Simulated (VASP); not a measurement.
# Cu (P6_3/mmc) in VASP: a series of runs

Runs on Cu. Level: PBEsol. Tasks: single point.

All numbers are computed with VASP 6.6.1; they aren't measurements. Logs are shortened: lines on timing, memory, paths and dates and some standing lists are left out, and cuts for length are marked.

### 1 The cell of the first run

Symmetry: P6_3/mmc, No. 194, hexagonal system. The conventional cell has a = 2.776 Å, b = 2.776 Å, c = 5.289 Å, α = 90.00°, β = 90.00°, γ = 120.00°. Within 3.7 Å of Cu (site symmetry -6m2) lie 12 Cu at 2.78 to 3.09 Å.

This isn't the form of Cu at room conditions, which is fcc.

### 2 Single point, PBEsol

INCAR

```
PREC = Accurate
ENCUT = 600
EDIFF = 1E-6
ISMEAR = 0
SIGMA = 0.1
LREAL = False
LASPH = True
NELM = 120
ALGO = Normal
ISIF = 2
LWAVE = False
LCHARG = False
GGA = PS
NBANDS = 18
GGA_COMPAT = False
```

KPOINTS

```
regular mesh
0
Gamma
  6 6 4
```

POSCAR

```
Cu
1.0
    2.7757455596      0.0000000000      0.0000000000
   -1.3878727798      2.4038661691      0.0000000000
    0.0000000000      0.0000000000      5.2892916390
Cu
2
Direct
    0.3333333333      0.6666666667      0.2500000000
    0.6666666667      0.3333333333      0.7500000000
```

Potentials or basis: VASP PAW PBE potentials, release 64 (Cu).

Launch:

```bash
> cat potpaw_PBE.64/Cu/POTCAR > POTCAR
> mpirun -np 1 vasp_std > vasp.out
```

OUTCAR:

```text
PREC = Accurate
   ENCUT = 600
   EDIFF = 1E-6
   ISMEAR = 0
   LREAL = False
   LASPH = True
   NELM = 120
   ISIF = 2
   GGA = PS

 ion  position               nearest neighbor table
   1  0.333  0.667  0.250-
   2  0.667  0.333  0.750-

  LATTYP: Found a hexagonal cell.
 ALAT       =     2.7757455596
 C/A-ratio  =     1.9055390797

  Lattice vectors:

 A1 = (   2.7757455596,   0.0000000000,   0.0000000000)
 A2 = (  -1.3878727798,   2.4038661691,   0.0000000000)
 A3 = (   0.0000000000,   0.0000000000,   5.2892916390)

Analysis of symmetry for initial positions (statically):
=====================================================================
 Subroutine PRICEL returns:
 Original cell was already a primitive cell.

 Routine SETGRP: Setting up the symmetry group for a
 hexagonal supercell.

 Subroutine GETGRP returns: Found 24 space group operations
 (whereof 12 operations were pure point group operations)
 out of a pool of 24 trial point group operations.

The static configuration has the point symmetry D_3d.
 The point group associated with its full space group is D_6h.

Analysis of symmetry for dynamics (positions and initial velocities):
=====================================================================
 Subroutine PRICEL returns:
 Original cell was already a primitive cell.

 Routine SETGRP: Setting up the symmetry group for a
 hexagonal supercell.

 Subroutine GETGRP returns: Found 24 space group operations
 (whereof 12 operations were pure point group operations)
 out of a pool of 24 trial point group operations.

The dynamic configuration has the point symmetry D_3d.
 The point group associated with its full space group is D_6h.

 Subroutine INISYM returns: Found 24 space group operations
 (whereof 12 operations are pure point group operations),
 and found     1 'primitive' translations

----------------------------------------------------------------------------------------

                                     Primitive cell

  volume of cell :      35.2929

  direct lattice vectors                    reciprocal lattice vectors
     2.775745560  0.000000000  0.000000000     0.360263568  0.207998268  0.000000000
    -1.387872780  2.403866169  0.000000000     0.000000000  0.415996536  0.000000000
     0.000000000  0.000000000  5.289291639     0.000000000  0.000000000  0.189061233

  length of vectors
     2.775745560  2.775745560  5.289291639     0.415996536  0.415996536  0.189061233

  position of ions in fractional coordinates (direct lattice)
     0.333333333  0.666666667  0.250000000
     0.666666667  0.333333333  0.750000000

  ion indices of the primitive-cell ions
   primitive index   ion index
                 1           1
                 2           2

----------------------------------------------------------------------------------------

 KPOINTS: regular mesh

Automatic generation of k-mesh.
 Grid dimensions read from file:
 generate k-points for:    6    6    4

 Generating k-lattice:

  Cartesian coordinates                     Fractional coordinates (reciprocal lattice)
     0.060043928  0.034666378  0.000000000     0.166666667  0.000000000  0.000000000
     0.000000000  0.069332756  0.000000000     0.000000000  0.166666667  0.000000000
     0.000000000  0.000000000  0.047265308     0.000000000  0.000000000  0.250000000

  Length of vectors
     0.069332756  0.069332756  0.047265308

  Shift w.r.t. Gamma in fractional coordinates (k-lattice)
     0.000000000  0.000000000  0.000000000

 Subroutine IBZKPT returns following result:
 ===========================================

 Found     21 irreducible k-points:

 Following reciprocal coordinates:
            Coordinates               Weight
  0.000000  0.000000  0.000000      1.000000
  0.166667  0.000000  0.000000      6.000000
  0.333333  0.000000  0.000000      6.000000
  0.500000  0.000000  0.000000      3.000000
  0.166667  0.166667  0.000000      6.000000
  0.333333  0.166667  0.000000     12.000000
[... 13 lines left out ...]
  0.333333  0.166667  0.500000     12.000000
  0.333333  0.333333  0.500000      2.000000
   k-points           NKPTS =     21   k-points in BZ     NKDIM =     21   number of bands    NBANDS=     18
   number of dos      NEDOS =    301   number of ions     NIONS =      2
   total plane-waves  NPLWV =  24192
   dimension x,y,z NGX =    24 NGY =   24 NGZ =   42
   dimension x,y,z NGXF=    48 NGYF=   48 NGZF=   84
   ions per type =               2
   NGX,Y,Z   is equivalent  to a cutoff of  14.37, 14.37, 13.20 a.u.
   NGXF,Y,Z  is equivalent  to a cutoff of  28.75, 28.75, 26.40 a.u.
 SYSTEM =  unknown system
   PREC   = accura    normal or accurate (medium, high low for compatibility)
   ISTART =      0    job   : 0-new  1-cont  2-samecut
   ICHARG =      2    charge: 1-file 2-atom 10-const
   ISPIN  =      1    spin polarized calculation?
   LNONCOLLINEAR =      F non collinear calculations
   LSORBIT =      F    spin-orbit coupling
   LASPH  =      T    aspherical Exc in radial PAW
   ENCUT  =  600.0 eV  44.10 Ry    6.64 a.u.   5.54  5.54 10.56*2*pi/ulx,y,z
   NELM   =    120;   NELMIN=  2; NELMDL= -5     # of ELM steps
   EDIFF  = 0.1E-05   stopping-criterion for ELM
   LREAL  =      F    real-space projection
   EDIFFG = 0.1E-04   stopping-criterion for IOM
   NSW    =      0    number of steps for IOM
   IBRION =     -1    ionic relax: 0-MD 1-quasi-New 2-CG
   NFREE  =      0    steps in history (QN), initial steepest desc. (CG)
   ISIF   =      2    stress and relaxation
   ISYM   =      2    0-nonsym 1-usesym 2-fastsym
   POTIM  = 0.5000    time-step for ionic-motion
   TEBEG  =    0.0;   TEEND  =   0.0 temperature during run
   PSTRESS=    0.0 pullay stress
   NELECT =      22.0000    total number of electrons
   NUPDOWN=      -1.0000    fix difference up-down
   EMIN   =  10.00;   EMAX   =-10.00  energy-range for DOS
   EFERMI =   0.00;   METHOD = LEGACY
   ISMEAR =     0;   SIGMA  =   0.10  broadening in eV -4-tet -1-fermi 0-gaus
   EFERMI_NEDOS =   21; number of points for ismear=-14 and -15
   IALGO  =     38    algorithm
   IMIX   =      4    mixing-type and parameters
     AMIX     =   0.40;   BMIX     =  1.00
     AMIX_MAG =   1.60;   BMIX_MAG =  1.00
  volume/ion in A,a.u.               =      17.65       119.08
  Fermi-wavevector in a.u.,A,eV,Ry     =   1.398470  2.642726 26.609174  1.955719
  Thomas-Fermi vector in A             =   2.521625
   LORBIT       =      0    0 simple, 1 ext, 2 COOP (PROOUT), +10 PAW based schemes
   GGA     = PS    functional components
   LHFCALC =     F    Hartree Fock is set to
   AEXX    =    0.0000 exact exchange contribution
   IVDW    =     0    specifies the selected vdW correction
   LEPSILON=     F    determine dielectric tensor
   LRPA    =     F    only Hartree local field effects (RPA)
 non-spin polarized calculation
 Gauss-broadening in eV      SIGMA  =   0.10
  energy-cutoff  :      600.00
  volume of cell :       35.29
 maximum number of plane-waves:      1203
 NGX is ok and might be reduce to    24
   NGX = 11   NGY = 11   NGZ = 21

 number of electron      21.9999988 magnetization

 Free energy of the ion-electron system (eV)
  ---------------------------------------------------
  ext. energy  EPLUGINS =         0.00000000
  ---------------------------------------------------
  free energy    TOTEN  =        -7.05979707 eV

  energy without entropy =       -7.04985452  energy(sigma->0) =       -7.05482579

 E-fermi :   3.4950     XC(G=0): -10.7163

 val. band max:        3.3404795562   @ k =   0.3333   0.1667   0.0000
 cond. band min:       3.5079255410   @ k =   0.3333   0.1667   0.2500
 fundamental gap:      0.1674459848
 Fermi energy:         3.4949981203

 k-point     1 :       0.0000    0.0000    0.0000
  band No.  band energies     occupation
      1      -3.3818      2.00000
      2      -0.3933      2.00000
      3       1.0208      2.00000
      4       1.2937      2.00000
      5       1.2937      2.00000
      6       1.3481      2.00000
[... 10 lines left out ...]
     17      22.4365      0.00000
     18      23.3584      0.00000

 k-point     2 :       0.1667    0.0000    0.0000
  band No.  band energies     occupation
      1      -2.6338      2.00000
      2       0.0961      2.00000
      3       1.0740      2.00000
      4       1.1940      2.00000
      5       1.2310      2.00000
      6       1.3072      2.00000
[... 10 lines left out ...]
     17      20.5260      0.00000
     18      21.1773      0.00000

 k-point     3 :       0.3333    0.0000    0.0000
  band No.  band energies     occupation
      1      -0.6960      2.00000
      2       0.4827      2.00000
      3       0.7648      2.00000
      4       1.0889      2.00000
      5       1.3374      2.00000
      6       1.3740      2.00000
[... 10 lines left out ...]
     17      16.5633      0.00000
     18      19.9792      0.00000

 k-point     4 :       0.5000    0.0000    0.0000
  band No.  band energies     occupation
      1       0.2224      2.00000
      2       0.3295      2.00000
      3       0.6465      2.00000
      4       1.2253      2.00000
      5       1.3996      2.00000
      6       1.5312      2.00000
[... 10 lines left out ...]
     17      15.5849      0.00000
     18      19.5750      0.00000

 k-point     5 :       0.1667    0.1667    0.0000
  band No.  band energies     occupation
      1      -1.2403      2.00000
      2       0.7047      2.00000
      3       0.8819      2.00000
      4       0.9213      2.00000
      5       1.1151      2.00000
      6       1.3931      2.00000
[... 10 lines left out ...]
     17      18.0241      0.00000
     18      18.1488      0.00000

 k-point     6 :       0.3333    0.1667    0.0000
  band No.  band energies     occupation
      1       0.3947      2.00000
      2       0.6153      2.00000
      3       0.7485      2.00000
      4       1.1732      2.00000
      5       1.2661      2.00000
      6       1.3686      2.00000
[... 10 lines left out ...]
     17      13.4207      0.00000
     18      16.4322      0.00000

 k-point     7 :       0.3333    0.3333    0.0000
  band No.  band energies     occupation
      1       0.8739      2.00000
      2       0.9099      2.00000
      3       0.9099      2.00000
      4       0.9555      2.00000
      5       1.2591      2.00000
      6       1.2591      2.00000
[... 10 lines left out ...]
     17      11.9174      0.00000
     18      11.9174      0.00000

 k-point     8 :       0.0000    0.0000    0.2500
  band No.  band energies     occupation
      1      -3.0464      2.00000
      2      -0.8946      2.00000
      3       1.0090      2.00000
      4       1.2937      2.00000
      5       1.2937      2.00000
      6       1.3333      2.00000
[... 10 lines left out ...]
     17      23.4079      0.00000
     18      23.9457      0.00000
[... 166 lines left out ...]
     17      20.7102      0.00000
     18      20.7102      0.00000

 k-point    17 :       0.3333    0.0000    0.5000
  band No.  band energies     occupation
      1      -0.0037      2.00000
      2      -0.0037      2.00000
      3       0.8521      2.00000
      4       0.8521      2.00000
      5       1.5918      2.00000
      6       1.5918      2.00000
[... 10 lines left out ...]
     17      18.1560      0.00000
     18      18.1560      0.00000

 k-point    18 :       0.5000    0.0000    0.5000
  band No.  band energies     occupation
      1       0.2313      2.00000
      2       0.2313      2.00000
      3       0.7793      2.00000
      4       0.7793      2.00000
      5       1.7486      2.00000
      6       1.7486      2.00000
[... 10 lines left out ...]
     17      17.2103      0.00000
     18      17.2103      0.00000

 k-point    19 :       0.1667    0.1667    0.5000
  band No.  band energies     occupation
      1      -0.2279      2.00000
      2      -0.2279      2.00000
      3       0.9662      2.00000
      4       0.9662      2.00000
      5       1.0896      2.00000
      6       1.0896      2.00000
[... 10 lines left out ...]
     17      14.7505      0.00000
     18      14.7505      0.00000

 k-point    20 :       0.3333    0.1667    0.5000
  band No.  band energies     occupation
      1       0.4884      2.00000
      2       0.4884      2.00000
      3       0.8877      2.00000
      4       0.8877      2.00000
      5       1.4470      2.00000
      6       1.4470      2.00000
[... 10 lines left out ...]
     17      14.7909      0.00000
     18      14.7909      0.00000

 k-point    21 :       0.3333    0.3333    0.5000
  band No.  band energies     occupation
      1       0.9534      2.00000
      2       0.9534      2.00000
      3       0.9640      2.00000
      4       0.9640      2.00000
      5       1.1398      2.00000
      6       1.1398      2.00000
[... 10 lines left out ...]
     17      16.8023      0.00000
     18      16.8023      0.00000

------------------------ aborting loop because EDIFF is reached ----------------------------------------

  FORCE on cell =-STRESS in cart. coord.  units (eV):
  Direction    XX          YY          ZZ          XY          YZ          ZX
  --------------------------------------------------------------------------------------
  -------------------------------------------------------------------------------------
  Total       -4.6826654     -4.6826654     -5.1234461      0.0000000      0.0000000      0.0000000
  in kB     -212.5769915   -212.5769915   -232.5869283      0.0000000      0.0000000      0.0000000
  external PRESSURE =    -219.2469704 kB  Pullay stress =       0.0000000 kB

 VOLUME and BASIS-vectors are now :
 -----------------------------------------------------------------------------
  energy-cutoff  :      600.00
  volume of cell :       35.29
      direct lattice vectors                 reciprocal lattice vectors
     2.775745560  0.000000000  0.000000000     0.360263568  0.207998268  0.000000000
    -1.387872780  2.403866169  0.000000000     0.000000000  0.415996536  0.000000000
     0.000000000  0.000000000  5.289291639     0.000000000  0.000000000  0.189061233

 POSITION                                       TOTAL-FORCE (eV/Angst)
 -----------------------------------------------------------------------------------
     -0.00000      1.60258      1.32232        -0.000000      0.000000      0.000000
      1.38787      0.80129      3.96697         0.000000      0.000000      0.000000
 -----------------------------------------------------------------------------------
    total drift:                               -0.000000      0.000000     -0.000000

  FREE ENERGIE OF THE ION-ELECTRON SYSTEM (eV)
  ---------------------------------------------------
  free  energy   TOTEN  =        -7.0597970660 eV

  energy  without entropy=       -7.0498545228  energy(sigma->0) =       -7.05482579
```

It took 21 s on 1 thread of Intel Xeon 8259CL, shared host; peak memory 0.16 GiB.

What came out:

```yaml
Free_energy: -7.0598 eV
Pressure: -21.9 GPa
Band_gap_on_the_k_mesh: zero (bands 11 and 12 overlap by 5.42 eV)
```

Caveat: the k points lie up to 0.44 Å⁻¹ apart, too coarse for converged energies and pressures of a metal; the PAW data sets were made with another functional, which shifts forces and pressure a little.

### 3 Single point, PBEsol

This run uses another cell than the first one, of 11.31 Å³/atom.

INCAR

```
PREC = Accurate ; ENCUT = 600
EDIFF = 1E-6 ; ISMEAR = 0
SIGMA = 0.1 ; LREAL = F
LASPH = T ; NELM = 120
ALGO = Normal ; ISIF = 2
LWAVE = F ; LCHARG = T
GGA = PS ; LELF = T
LVHAR = T ; NBANDS = 18
GGA_COMPAT = F
```

KPOINTS

```
Automatic mesh
0
Gamma
  12 12 4
```

POSCAR

```
Cu
1.0
    2.5189553278      0.0000000000      0.0000000000
   -1.2594776639      2.1814793049      0.0000000000
    0.0000000000      0.0000000000      4.1159587970
Cu
2
Direct
    0.3333333333      0.6666666667      0.2500000000
    0.6666666667      0.3333333333      0.7500000000
```

Potentials or basis: VASP PAW PBE potentials, release 64 (Cu).

Launch:

```bash
> cat potpaw_PBE.64/Cu/POTCAR > POTCAR
> mpirun -np 1 vasp_std > vasp.out
```

Wall time 28 s (1 thread of Intel Xeon 8259CL, shared host); peak memory 0.15 GiB.

It converged, with:

* Free energy: -8.5885 eV
* Pressure: 0.8 GPa
* Band gap on the k mesh: zero (bands 11 and 12 overlap by 6.15 eV)

Stress tensor (GPa, compression positive):
```
0.92 0.00 0.00
0.00 0.92 0.00
0.00 0.00 0.68
```

Levels at points of the mesh, in eV from the Fermi level:
```
           k point  band 8  band 9  band 10  band 11  band 12  band 13  band 14  band 15
(0.00, 0.00, 0.00)   -2.43   -2.43    -1.64    -1.64    -1.02     4.09    21.85    22.52
(0.50, 0.00, 0.00)   -1.53   -1.49    -1.43     0.13     1.77     8.07     8.49    11.06
(0.00, 0.00, 0.50)   -3.01   -1.88    -1.88    -1.88    -1.88    12.92    12.92    22.56
(0.50, 0.00, 0.50)   -1.83   -1.47    -1.47     0.56     0.56     5.20     5.20    16.66
```

Caveat: the k points lie up to 0.38 Å⁻¹ apart, too coarse for converged energies and pressures of a metal; the PAW data sets were made with another functional, which shifts forces and pressure a little.
